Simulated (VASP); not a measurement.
# PbS (Fm-3m) in VASP: notebook, part 2 of 2

VASP 6.6.1. The steps go on from the part before.

### Step 5. Single point, r2SCAN

This run uses another cell than the first one, of 26.66 Å³/atom.

File POSCAR:

```
PbS
1.0
    0.0000000000      2.9872357349      2.9872357349
    2.9872357349      0.0000000000      2.9872357349
    2.9872357349      2.9872357349      0.0000000000
Pb S
1 1
Direct
    0.0000000000      0.0000000000      0.0000000000
    0.5000000000      0.5000000000      0.5000000000
```

File INCAR.step1:

```
SYSTEM = PbS
PREC = Accurate
ENCUT = 550
ISMEAR = 0
SIGMA = 0.01
LREAL = .False.
LASPH = .True.
NELM = 120
NBANDS = 17
GGA = PE
ALGO = Normal
EDIFF = 1E-5
LWAVE = .True.
LCHARG = .False.
GGA_COMPAT = .False.
```

File INCAR.step2:

```
SYSTEM = PbS
PREC = Accurate
ENCUT = 550
EDIFF = 1E-6
ISMEAR = 0
SIGMA = 0.01
LREAL = .False.
LASPH = .True.
NELM = 120
ALGO = Normal
ISIF = 2
LWAVE = .False.
LCHARG = .False.
METAGGA = R2SCAN
LMIXTAU = .True.
NBANDS = 17
ISTART = 1
GGA_COMPAT = .False.
```

File KPOINTS:

```
regular mesh
0
Gamma
  8 8 8
  0 0 0
```

Potentials or basis: VASP PAW PBE potentials, release 64 (Pb_d, S).

Run with:

```
cat potpaw_PBE.64/Pb_d/POTCAR potpaw_PBE.64/S/POTCAR > POTCAR
cp INCAR.step1 INCAR
mpirun -np 1 vasp_std > vasp.out
cp INCAR.step2 INCAR
mpirun -np 1 vasp_std > vasp.out
```

OUTCAR:

```text
SYSTEM = PbS
   PREC = Accurate
   ENCUT = 550
   EDIFF = 1E-6
   ISMEAR = 0
   LREAL = .False.
   LASPH = .True.
   NELM = 120
   ISIF = 2
   METAGGA = R2SCAN
   ISTART = 1

 ion  position               nearest neighbor table
   1  0.000  0.000  0.000-   2 2.99   2 2.99   2 2.99   2 2.99   2 2.99   2 2.99
   2  0.500  0.500  0.500-   1 2.99   1 2.99   1 2.99   1 2.99   1 2.99   1 2.99

  LATTYP: Found a face centered cubic cell.
 ALAT       =     5.9744714698

  Lattice vectors:

 A1 = (   0.0000000000,   2.9872357349,   2.9872357349)
 A2 = (   2.9872357349,   0.0000000000,   2.9872357349)
 A3 = (   2.9872357349,   2.9872357349,   0.0000000000)

Analysis of symmetry for initial positions (statically):
=====================================================================
 Subroutine PRICEL returns:
 Original cell was already a primitive cell.

 Routine SETGRP: Setting up the symmetry group for a
 face centered cubic supercell.

 Subroutine GETGRP returns: Found 48 space group operations
 (whereof 48 operations were pure point group operations)
 out of a pool of 48 trial point group operations.

The static configuration has the point symmetry O_h .

Analysis of symmetry for dynamics (positions and initial velocities):
=====================================================================
 Subroutine PRICEL returns:
 Original cell was already a primitive cell.

 Routine SETGRP: Setting up the symmetry group for a
 face centered cubic supercell.

 Subroutine GETGRP returns: Found 48 space group operations
 (whereof 48 operations were pure point group operations)
 out of a pool of 48 trial point group operations.

The dynamic configuration has the point symmetry O_h .

 Subroutine INISYM returns: Found 48 space group operations
[... 111 lines left out ...]
   EFERMI =   0.00;   METHOD = LEGACY
   ISMEAR =     0;   SIGMA  =   0.01  broadening in eV -4-tet -1-fermi 0-gaus
   EFERMI_NEDOS =   21; number of points for ismear=-14 and -15
   IALGO  =     38    algorithm
   IMIX   =      4    mixing-type and parameters
     AMIX     =   0.40;   BMIX     =  1.00
     AMIX_MAG =   1.60;   BMIX_MAG =  1.00
  volume/ion in A,a.u.               =      26.66       179.89
  Fermi-wavevector in a.u.,A,eV,Ry     =   1.180698  2.231195 18.967157  1.394047
  Thomas-Fermi vector in A             =   2.316985
   LORBIT       =      0    0 simple, 1 ext, 2 COOP (PROOUT), +10 PAW based schemes
   METAGGA = R2SCAN    functional components
   LHFCALC =     F    Hartree Fock is set to
   AEXX    =    0.0000 exact exchange contribution
   IVDW    =     0    specifies the selected vdW correction
   LEPSILON=     F    determine dielectric tensor
   LRPA    =     F    only Hartree local field effects (RPA)
 non-spin polarized calculation
 Gauss-broadening in eV      SIGMA  =   0.01
  energy-cutoff  :      550.00
  volume of cell :       53.31
 maximum number of plane-waves:      1588
   NGX = 17   NGY = 17   NGZ = 17

 number of electron      20.0000001 magnetization

 Free energy of the ion-electron system (eV)
  ---------------------------------------------------
  ext. energy  EPLUGINS =         0.00000000
  ---------------------------------------------------
  free energy    TOTEN  =       -65.61218978 eV

  energy without entropy =      -65.61218978  energy(sigma->0) =      -65.61218978

 E-fermi :   5.5139     XC(G=0): -10.1459

 val. band max:        5.3959983285   @ k =   0.5000   0.0000   0.0000
 cond. band min:       6.0981877628   @ k =   0.5000   0.0000   0.0000
 fundamental gap:      0.7021894343
 Fermi energy:         5.5139451121

 k-point     1 :       0.0000    0.0000    0.0000
  band No.  band energies     occupation
      1     -12.0014      2.00000
      2     -12.0014      2.00000
      3     -12.0014      2.00000
      4     -11.9848      2.00000
      5     -11.9848      2.00000
      6      -8.5984      2.00000
[... 457 lines left out ...]
      4     -11.9748      2.00000
      5     -11.9555      2.00000
      6      -7.1782      2.00000
[... 9 lines left out ...]
     16      16.8548      0.00000
     17      17.1926      0.00000

 [... further k-points ...]

------------------------ aborting loop because EDIFF is reached ----------------------------------------

  FORCE on cell =-STRESS in cart. coord.  units (eV):
  Direction    XX          YY          ZZ          XY          YZ          ZX
  --------------------------------------------------------------------------------------
  -------------------------------------------------------------------------------------
  Total       -0.0039335     -0.0039335     -0.0039335     -0.0000000      0.0000000     -0.0000000
  in kB       -0.1182091     -0.1182091     -0.1182091     -0.0000000      0.0000000     -0.0000000
  external PRESSURE =      -0.1182091 kB  Pullay stress =       0.0000000 kB

 VOLUME and BASIS-vectors are now :
 -----------------------------------------------------------------------------
  energy-cutoff  :      550.00
  volume of cell :       53.31
      direct lattice vectors                 reciprocal lattice vectors
     0.000000000  2.987235735  2.987235735    -0.167378823  0.167378823  0.167378823
     2.987235735  0.000000000  2.987235735     0.167378823 -0.167378823  0.167378823
     2.987235735  2.987235735  0.000000000     0.167378823  0.167378823 -0.167378823

 POSITION                                       TOTAL-FORCE (eV/Angst)
 -----------------------------------------------------------------------------------
      0.00000      0.00000      0.00000         0.000000     -0.000000      0.000000
      2.98724      2.98724      2.98724        -0.000000      0.000000     -0.000000
 -----------------------------------------------------------------------------------
    total drift:                                0.000000     -0.000000     -0.000000

  FREE ENERGIE OF THE ION-ELECTRON SYSTEM (eV)
  ---------------------------------------------------
  free  energy   TOTEN  =       -65.6121897756 eV

  energy  without entropy=      -65.6121897756  energy(sigma->0) =      -65.61218978
```

OUTCAR.step1:

```text
SYSTEM = PbS
   PREC = Accurate
   ENCUT = 550
   ISMEAR = 0
   LREAL = .False.
   LASPH = .True.
[... 701 lines left out ...]
      0.00000      0.00000      0.00000         0.000000      0.000000      0.000000
      2.98724      2.98724      2.98724        -0.000000     -0.000000     -0.000000
 -----------------------------------------------------------------------------------
    total drift:                                0.000000     -0.000000     -0.000000

  FREE ENERGIE OF THE ION-ELECTRON SYSTEM (eV)
  ---------------------------------------------------
  free  energy   TOTEN  =        -8.7671991265 eV

  energy  without entropy=       -8.7671991265  energy(sigma->0) =       -8.76719913
```

OSZICAR.step1:

```text
N       E                     dE             d eps       ncg     rms          rms(c)
DAV:   1     0.162639379577E+03    0.16264E+03   -0.10099E+04   986   0.130E+03
DAV:   2     0.362146016692E+01   -0.15902E+03   -0.15361E+03  1029   0.319E+02
DAV:   3    -0.892045706262E+01   -0.12542E+02   -0.12453E+02  1263   0.931E+01
DAV:   4    -0.925614526464E+01   -0.33569E+00   -0.33532E+00  1233   0.164E+01
DAV:   5    -0.926891435003E+01   -0.12769E-01   -0.12768E-01  1462   0.306E+00    0.448E+00
DAV:   6    -0.876261135334E+01    0.50630E+00   -0.14597E+00  1521   0.797E+00    0.313E+00
DAV:   7    -0.876376681235E+01   -0.11555E-02   -0.14476E-01  1159   0.189E+00    0.184E+00
DAV:   8    -0.876760374467E+01   -0.38369E-02   -0.17462E-02  1150   0.140E+00    0.328E-01
DAV:   9    -0.876698634365E+01    0.61740E-03   -0.38108E-03  1549   0.533E-01    0.843E-02
DAV:  10    -0.876719315914E+01   -0.20682E-03   -0.40475E-04  1068   0.115E-01    0.616E-02
DAV:  11    -0.876719912651E+01   -0.59674E-05   -0.62596E-05  1346   0.852E-02
   1 F= -.87671991E+01 E0= -.87671991E+01  d E =-.944602E-15
```

It took 75 s on 1 thread of Intel Xeon 8259CL, shared host; peak memory 0.2 GiB.

What came out:

| Item | Value |
| --- | --- |
| Free energy | -65.6122 eV |
| Pressure | 0.0 GPa |
| Band gap on the k mesh | 0.70 eV |

Caveat: the PAW data sets were made with another functional, which shifts forces and pressure a little; spin-orbit coupling is left out, which moves the levels of the heavy elements. A k mesh can miss the band edges.

### Step 6. The runs side by side

| level | cell | k mesh | cutoff (eV) | gap on the mesh (eV) | pressure (GPa) |
| --- | --- | --- | --- | --- | --- |
| r2SCAN | a = 4.266 Å, angles 60.0°, 2 atoms | 6 × 6 × 6 | 550 | 0.81 | -1.6 |
| r2SCAN | a = 4.307 Å, angles 60.0°, 2 atoms | 6 × 6 × 6 | 550 | 0.89 | -3.0 |
| PBE | a = 4.225 Å, angles 60.0°, 2 atoms | 8 × 8 × 8 | 500 | 0.44 | 0.9 |
| r2SCAN | a = 4.225 Å, angles 60.0°, 2 atoms | 8 × 8 × 8 | 550 | 0.70 | 0.0 |

Alike in all rows: task single point; potentials or basis VASP PAW PBE potentials, release 64 (Pb_d, S); no spin polarisation; smearing gaussian 0.01 eV.

Caveats: spin-orbit coupling is left out, which moves the levels of the heavy elements; the PAW data sets were made with another functional, which shifts forces and pressure a little (at least some runs).

Total energies depend on the potentials used, so only differences within one code and one set of settings carry meaning.
